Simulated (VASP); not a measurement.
PrInBr4, 6 atoms in the cell. The structure is tetragonal, space group P4/mmm (No. 123). The conventional cell has a = 5.146 Å, b = 5.146 Å, c = 7.762 Å, α = 90.00°, β = 90.00°, γ = 90.00°. Pr (site symmetry 4/mmm) has 8 Br at 3.11 Å within 4.1 Å. In (site symmetry 4/mmm) has 8 Br at 3.35 Å within 4.4 Å. Br (site symmetry 2mm) has 2 Pr at 3.11 Å and 2 In at 3.35 Å and 5 Br at 3.48 to 3.64 Å within 4.1 Å. The cell was generated, and may not be a known phase.

```yaml
Program: VASP 6.6.1
Task: single point
Functional: PBE
Potentials_or_basis: VASP PAW PBE potentials, release 64 (Pr, In_d, Br)
Cutoff: 600 eV
k_mesh: 3 × 3 × 2
Occupations: gaussian, width 0.15 eV
Spin: no spin polarisation
Dipole_correction: no
Further_INCAR_settings: ALGO = Normal; EDIFF = 1e-06; NBANDS = 36
```

Potentials or basis: VASP PAW PBE potentials, release 64 (Pr, In_d, Br).

Run with:

```sh
$ cat potpaw_PBE.64/Pr/POTCAR potpaw_PBE.64/In_d/POTCAR potpaw_PBE.64/Br/POTCAR > POTCAR
$ mpirun -np 1 vasp_std > vasp.out
```

Hardware: 1 thread of Intel Xeon 8481C (shared host).

How long does it take, and how much memory?

It took 3.4 min on 1 thread of Intel Xeon 8481C (shared host), peak memory 0.37 GiB. Counts: scf iterations 22, k points 6.
